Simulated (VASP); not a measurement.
Write the native input for VASP 6.6.1 that does the following.

- Task: single point
- Functional: PBE
- Dispersion: D3(BJ)
- Potentials or basis: VASP PAW PBE potentials, release 64 (Ga_d, Sb)
- Cutoff: 400 eV
- k mesh: 6 × 6 × 1
- Occupations: gaussian, width 0.05 eV
- Spin: no spin polarisation
- Dipole correction: yes
- Further INCAR settings: ALGO = Normal; EDIFF = 1e-06; NBANDS = 26; NELMDL = -8

The structure of GaSb lies in POSCAR:

```
GaSb
1.0
    4.3491655765      0.0000000000      0.0000000000
   -2.1745827882      3.7664878745      0.0000000000
    0.0000000000      0.0000000000     18.9102903910
Ga Sb
2 2
Direct
    0.3333333333      0.6666666667      0.2752546411
    0.7777777778      0.5555555556      0.5425770932
    0.6666666667      0.3333333333      0.2379656741
    0.4444444444      0.8888888889      0.5052881261
```

This cell differs from its parent crystal: layers slid over each other.

These files were run (other wordings do the same):

INCAR

```
SYSTEM = GaSb
ALGO     = Normal         ! electronic algorithm
DIPOL    = 0.5 0.5 0.390
EDIFF    = 1E-6           ! SCF threshold, eV
ENCUT    = 400            ! plane-wave cutoff, eV
GGA      = PE             ! functional
GGA_COMPAT= .FALSE.      
IDIPOL   = 3            
ISIF     = 2              ! what is computed and relaxed
ISMEAR   = 0              ! smearing method
IVDW     = 12             ! dispersion correction
LASPH    = .TRUE.         ! aspherical terms in the spheres
LCHARG   = .TRUE.         ! write CHGCAR
LDIPOL   = .TRUE.       
LELF     = .TRUE.         ! ELF
LREAL    = .FALSE.        ! projectors in reciprocal space
LVACPOTAV= .TRUE.       
LVHAR    = .TRUE.       
LWAVE    = .FALSE.        ! write WAVECAR
NBANDS   = 26             ! bands
NELM     = 120            ! most SCF steps
NELMDL   = -8           
PREC     = Accurate       ! precision mode
SIGMA    = 0.05           ! smearing width, eV
```

KPOINTS

```
k-points
0
G
  6 6 1
  0 0 0
```

Potentials or basis: VASP PAW PBE potentials, release 64 (Ga_d, Sb).

Command:

```bash
$ cat potpaw_PBE.64/Ga_d/POTCAR potpaw_PBE.64/Sb/POTCAR > POTCAR
$ mpirun -np 1 vasp_std > vasp.out
```

It gave:

- Largest force: 0.130 eV/Å
- Band gap on the k mesh: 0.31 eV
- Dispersion energy per atom: -0.176 eV

Caveat: the cell differs from its parent crystal (layers slid over each other); semilocal functionals underestimate gaps, and a narrow one can read as zero; spin-orbit coupling is left out, which moves the levels of the heavy elements.

Wall time 3.4 min on 1 thread of Intel Xeon 8481C (shared host), peak memory 0.32 GiB.
